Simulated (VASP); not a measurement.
# SiS4 (Pm-3m) in VASP: a series of runs, part 2 of 2

VASP 6.6.1. The steps go on from the part before.

### 3 Single point, PBE

This run uses another cell than the first one, of 24.52 Å³/atom.

Input file INCAR:

```
  PREC = Accurate
  ENCUT = 500
  EDIFF = 1E-6
  ISMEAR = 0
  SIGMA = 0.1
  LREAL = False
  LASPH = True
  NELM = 120
  ALGO = Normal
  ISIF = 2
  LWAVE = False
  LCHARG = False
  GGA = PE
  NBANDS = 22
  GGA_COMPAT = False
```

Input file KPOINTS:

```
Automatic mesh
0
Gamma
  4 4 4
```

Input file POSCAR:

```
SiS4
1.0
    4.9675722800      0.0000000000      0.0000000000
    0.0000000000      4.9675722800      0.0000000000
    0.0000000000      0.0000000000      4.9675722800
Si S
1 4
Direct
    0.5000000000      0.5000000000      0.5000000000
    0.0000000000      0.5000000000      0.5000000000
    0.5000000000      0.0000000000      0.5000000000
    0.5000000000      0.5000000000      0.0000000000
    0.0000000000      0.0000000000      0.0000000000
```

Potentials or basis: VASP PAW PBE potentials, release 64 (Si, S).

On the command line:

```console
$ cat potpaw_PBE.64/Si/POTCAR potpaw_PBE.64/S/POTCAR > POTCAR
$ mpirun -np 1 vasp_std > vasp.out
```

Wall time 20 s (1 thread of Intel Xeon 8259CL, shared host); peak memory 0.2 GiB.

Results (log left out):

```yaml
Free_energy: -16.8208 eV
Pressure: -10.6 GPa
Band_gap_on_the_k_mesh: zero (bands 14 and 15 overlap by 0.57 eV)
```

Levels at points of the mesh, in eV from the Fermi level:
| k point | band 10 | band 11 | band 12 | band 13 | band 14 | band 15 | band 16 | band 17 | band 18 | band 19 |
| --- | --- | --- | --- | --- | --- | --- | --- | --- | --- | --- |
| (0.00, 0.00, 0.00) | -1.45 | -1.45 | -0.55 | -0.55 | -0.55 | 0.71 | 0.71 | 0.71 | 5.73 | 5.73 |
| (0.50, 0.00, 0.00) | -1.57 | -1.00 | -0.89 | -0.49 | -0.49 | 0.09 | 0.09 | 0.97 | 3.30 | 6.18 |
| (0.50, 0.50, 0.00) | -1.46 | -1.25 | -1.25 | -0.88 | 0.18 | 0.18 | 0.45 | 2.49 | 2.90 | 2.90 |
| (0.50, 0.50, 0.50) | -1.44 | 0.38 | 0.38 | 0.38 | 0.47 | 0.47 | 0.47 | 2.14 | 2.14 | 2.14 |

Caveat: the cell stands under tension.

### 4 Single point, PBE

This run uses another cell than the first one, of 18.10 Å³/atom.

Input file INCAR:

```
SYSTEM = SiS4
ALGO = Normal
EDIFF = 1E-6
ENCUT = 500
GGA = PE
GGA_COMPAT = .FALSE.
ISIF = 2
ISMEAR = 0
LASPH = .TRUE.
LCHARG = .TRUE.
LELF = .TRUE.
LREAL = .FALSE.
LVHAR = .TRUE.
LWAVE = .FALSE.
NBANDS = 22
NELM = 120
PREC = Accurate
SIGMA = 0.1
```

Input file KPOINTS:

```
k-points
0
G
  8 8 8
  0 0 0
```

Edit POSCAR of step 3 so:

```diff
@@ -2,5 +2,5 @@
 1.0
-    4.9675722800      0.0000000000      0.0000000000
-    0.0000000000      4.9675722800      0.0000000000
-    0.0000000000      0.0000000000      4.9675722800
+    4.4899133562      0.0000000000      0.0000000000
+    0.0000000000      4.4899133562      0.0000000000
+    0.0000000000      0.0000000000      4.4899133562
 Si S
```

Potentials or basis: VASP PAW PBE potentials, release 64 (Si, S).

On the command line:

```console
$ cat potpaw_PBE.64/Si/POTCAR potpaw_PBE.64/S/POTCAR > POTCAR
$ mpirun -np 1 vasp_std > vasp.out
```

OUTCAR:

```text
SYSTEM = SiS4
   EDIFF = 1E-6
   ENCUT = 500
   GGA = PE
   ISIF = 2
   ISMEAR = 0
   LASPH = .TRUE.
   LREAL = .FALSE.
   NELM = 120
   PREC = Accurate

 ion  position               nearest neighbor table
   1  0.500  0.500  0.500-   2 2.24   3 2.24   4 2.24   4 2.24   3 2.24   2 2.24
   2  0.000  0.500  0.500-   1 2.24   1 2.24
   3  0.500  0.000  0.500-   1 2.24   1 2.24
   4  0.500  0.500  0.000-   1 2.24   1 2.24
   5  0.000  0.000  0.000-

  LATTYP: Found a simple cubic cell.
[... 802 lines left out ...]
  --------------------------------------------------------------------------------------
  -------------------------------------------------------------------------------------
  Total       -0.0989224     -0.0989224     -0.0989224      0.0000000     -0.0000000      0.0000000
  in kB       -1.7510212     -1.7510212     -1.7510212      0.0000000     -0.0000000      0.0000000
  external PRESSURE =      -1.7510212 kB  Pullay stress =       0.0000000 kB

 VOLUME and BASIS-vectors are now :
 -----------------------------------------------------------------------------
  energy-cutoff  :      500.00
  volume of cell :       90.51
      direct lattice vectors                 reciprocal lattice vectors
     4.489913356  0.000000000  0.000000000     0.222721447  0.000000000  0.000000000
     0.000000000  4.489913356  0.000000000     0.000000000  0.222721447  0.000000000
     0.000000000  0.000000000  4.489913356     0.000000000  0.000000000  0.222721447

 POSITION                                       TOTAL-FORCE (eV/Angst)
 -----------------------------------------------------------------------------------
      2.24496      2.24496      2.24496         0.000000      0.000000      0.000000
      0.00000      2.24496      2.24496         0.000000      0.000000      0.000000
      2.24496      0.00000      2.24496         0.000000      0.000000      0.000000
      2.24496      2.24496      0.00000         0.000000      0.000000      0.000000
      0.00000      0.00000      0.00000         0.000000      0.000000      0.000000
 -----------------------------------------------------------------------------------
    total drift:                                0.000000      0.000000      0.000000

  FREE ENERGIE OF THE ION-ELECTRON SYSTEM (eV)
  ---------------------------------------------------
  free  energy   TOTEN  =       -18.3864703313 eV

  energy  without entropy=      -18.3602648871  energy(sigma->0) =      -18.37336761
```

Wall time 56 s (1 thread of Intel Xeon 8259CL, shared host); peak memory 0.22 GiB.

Results:

- Free energy: -18.3865 eV
- Pressure: -0.2 GPa
- Band gap on the k mesh: zero (bands 14 and 15 overlap by 1.07 eV)

Levels at points of the mesh, in eV from the Fermi level:
```
           k point  band 10  band 11  band 12  band 13  band 14  band 15  band 16  band 17  band 18  band 19
(0.00, 0.00, 0.00)    -2.27    -2.27    -1.06    -1.06    -1.06     1.13     1.13     1.13     4.47     4.47
(0.50, 0.00, 0.00)    -2.06    -1.78    -1.64    -0.92    -0.92     0.01     0.01     2.13     3.82     5.05
(0.50, 0.50, 0.00)    -2.34    -2.34    -2.11    -1.61     0.20     0.20     0.59     3.61     3.61     3.92
(0.50, 0.50, 0.50)    -2.07     0.57     0.57     0.57     0.65     0.65     0.65     2.61     2.61     2.61
```

### 5 Overview

```csv
cell,k mesh,gap on the mesh (eV),pressure (GPa)
"a = 4.499 Å, 5 atoms",4 × 4 × 4,none,-0.2
"a = 4.968 Å, 5 atoms",4 × 4 × 4,none,-10.6
"a = 4.490 Å, 5 atoms",8 × 8 × 8,none,-0.2
```

Alike in all rows: task single point; level PBE; potentials or basis VASP PAW PBE potentials, release 64 (Si, S); no spin polarisation; cutoff (eV) 500; smearing gaussian 0.1 eV.

Caveats: the cell stands under tension (at least some runs).

Absolute energies hang on the potentials; compare differences alone.
